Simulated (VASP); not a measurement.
Input of a VASP 6.6.1 run:

The input INCAR:

```
SYSTEM = Hf4H3
  PREC = Accurate
  ENCUT = 500
  EDIFF = 1E-6
  ISMEAR = 0
  SIGMA = 0.2
  LREAL = .FALSE.
  LASPH = .TRUE.
  NELM = 120
  ALGO = Normal
  ISIF = 2
  LWAVE = .FALSE.
  LCHARG = .TRUE.
  GGA = PE
  LELF = .TRUE.
  LVHAR = .TRUE.
  NBANDS = 30
  GGA_COMPAT = .FALSE.
```

File KPOINTS:

```
regular mesh
0
G
  3 3 4
  0 0 0
```

The input POSCAR:

```
Hf4H3
1.0
    5.9115443525      0.0000000000      0.0000000000
    0.0000000000      5.9115443525      0.0000000000
    0.0000000000      0.0000000000      2.9311252710
Hf H
4 3
Direct
    0.7501509517      0.7501509517      0.0000000000
    0.2498490483      0.2498490483      0.0000000000
    0.2498490483      0.7501509517      0.0000000000
    0.7501509517      0.2498490483      0.0000000000
    0.0000000000      0.0000000000      0.5000000000
    0.5000000000      0.5000000000      0.2289796512
    0.5000000000      0.5000000000      0.7710203488
```

Potentials or basis: VASP PAW PBE potentials, release 64 (Hf_pv, H).

Launch:

```console
$ cat potpaw_PBE.64/Hf_pv/POTCAR potpaw_PBE.64/H/POTCAR > POTCAR
$ mpirun -np 1 vasp_std > vasp.out
```

(1) What does it give for the largest force?

(2) Predict the band gap on the k mesh.

(3) Estimate the pressure.

## Answers

(1) 0.039 eV/Å.

(2) zero (an odd number of electrons rules out a gap without spin polarisation).

(3) 0.1 GPa.

Caveat: the k points lie up to 0.54 Å⁻¹ apart, too coarse for converged energies and pressures of a metal; spin-orbit coupling is left out, which moves the levels of the heavy elements; an odd number of electrons without spin polarisation forces a metal; a magnetic or distorted state may lie lower.

Run time: the PBE single point behind this (7 atoms in its input) took 31 s of wall time on one MPI rank of Intel Xeon 8481C. The host was shared with other jobs.
